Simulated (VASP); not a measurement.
Runs of VASP 6.6.1 on PtSe2. Symmetry: Fm-3m, No. 225, cubic system. Conventional cell: a = 6.262 Å, b = 6.262 Å, c = 6.262 Å, α = 90.00°, β = 90.00°, γ = 90.00°. Within 3.6 Å of Pt (site symmetry m-3m) lie 8 Se at 2.71 Å. Within 3.6 Å of Se (site symmetry -43m) lie 4 Pt at 2.71 Å and 6 Se at 3.13 Å. 

```csv
level,k mesh,smearing,gap on the mesh (eV),pressure (GPa)
r2SCAN,6 × 6 × 6,fermi-dirac 0.02 eV,none,0.0
r2SCAN,6 × 6 × 6,gaussian 0.05 eV,none,0.0
r2SCAN,6 × 6 × 6,methfessel-paxton 0.5 eV,none,0.0
r2SCAN,5 × 5 × 5,fermi-dirac 0.02 eV,none,0.0
r2SCAN+D3(BJ),6 × 6 × 6,fermi-dirac 0.02 eV,none,(a)
r2SCAN+D4,6 × 6 × 6,fermi-dirac 0.02 eV,none,-1.3
```

Alike in all rows: task single point; potentials or basis VASP PAW PBE potentials, release 64 (Pt, Se); no spin polarisation; cell as given; cutoff (eV) 550.

Problem. Fill in the values left out.

Solution. (a) -1.8.

Caveats: the structure was generated, so it needn't be the stable form of PtSe2; the PAW data sets were made with another functional, which shifts forces and pressure a little; spin-orbit coupling is left out, which moves the levels of the heavy elements.

A k mesh can miss the band edges, and the runs leave out spin-orbit coupling on Pt, Se.

A gap of «none» marks levels without a gap at the run's occupations.

Wall time of the runs with 3 atoms in the input: r2SCAN+D3(BJ) single point, 54 s on one MPI rank of Intel Xeon 8481C; r2SCAN+D4 single point, 79 s on one MPI rank of Intel Xeon (Emerald Rapids); r2SCAN single point (4 runs), 37 s to 1.9 min each on one MPI rank of Intel Xeon 8481C. This isn't a like-for-like benchmark. The hosts were shared with other jobs, which can slow a run.
